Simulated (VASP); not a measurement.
Set up this calculation in VASP 6.6.1, as the native input.

```
Task                               : single point
Functional                         : PBEsol-based screened hybrid with 25 % exact exchange
Potentials or basis                : VASP PAW PBE potentials, release 64 (Ge_d, W_sv)
Cutoff                             : 520 eV
k mesh                             : 5 × 5 × 5
Occupations                        : fermi-dirac, width 0.05 eV
Spin                               : no spin polarisation
Dipole correction                  : no
Grid for exact exchange (PRECFOCK) : Normal
Share of exact exchange            : 0.25
Further INCAR settings             : ALGO = Normal; EDIFF = 1e-07; NBANDS = 21
Screening parameter                : 0.207 1/Å
```

The system is GeW.

```
Ge W
1.0
     0.00000    2.53502    2.53502
     2.53502    0.00000    2.53502
     2.53502    2.53502    0.00000
Ge W
1 1
Direct
  0.50000 0.50000 0.50000
  0.00000 0.00000 0.00000
```

One way to write it, as run:

POSCAR

```
GeW
1.0
    0.0000000000      2.5350190749      2.5350190749
    2.5350190749      0.0000000000      2.5350190749
    2.5350190749      2.5350190749      0.0000000000
Ge W
1 1
Direct
    0.5000000000      0.5000000000      0.5000000000
    0.0000000000      0.0000000000      0.0000000000
```

INCAR.step1

```
SYSTEM = GeW
PREC = Accurate
ENCUT = 520
EDIFF = 1E-5
ISMEAR = -1
SIGMA = 0.05
LREAL = .FALSE.
LASPH = .TRUE.
NELM = 100
ALGO = Normal
ISIF = 2
LWAVE = .TRUE.
NBANDS = 21
GGA = PE
```

INCAR.step2

```
SYSTEM = GeW
PREC = Accurate
ENCUT = 520
EDIFF = 1E-7
ISMEAR = -1
SIGMA = 0.05
LREAL = .FALSE.
LASPH = .TRUE.
NELM = 100
ALGO = Normal
ISIF = 2
LWAVE = .FALSE.
LCHARG = .TRUE.
GGA = PS
LHFCALC = .TRUE.
AEXX = 0.25
HFSCREEN = 0.207
PRECFOCK = Normal
LELF = .TRUE.
LVHAR = .TRUE.
NBANDS = 21
ISTART = 1
```

KPOINTS

```
Automatic mesh
0
G
  5 5 5
  0 0 0
```

Potentials or basis: VASP PAW PBE potentials, release 64 (Ge_d, W_sv).

Command:

```bash
$ cat potpaw_PBE.64/Ge_d/POTCAR potpaw_PBE.64/W_sv/POTCAR > POTCAR
$ cp INCAR.step1 INCAR
$ mpirun -np 1 vasp_std > vasp.out
$ cp INCAR.step2 INCAR
$ mpirun -np 1 vasp_std > vasp.out
```

It gave:

```yaml
Pressure: 0.1 GPa
Band_gap_on_the_k_mesh: zero (bands 14 and 15 overlap by 1.75 eV)
```

Caveat: the k points lie up to 0.43 Å⁻¹ apart, too coarse for converged energies and pressures of a metal; the PAW data sets were made with another functional, which shifts forces and pressure a little; spin-orbit coupling is left out, which moves the levels of the heavy elements.

It took 35 min on 1 thread of Intel Xeon 8481C (shared host), peak memory 0.27 GiB.
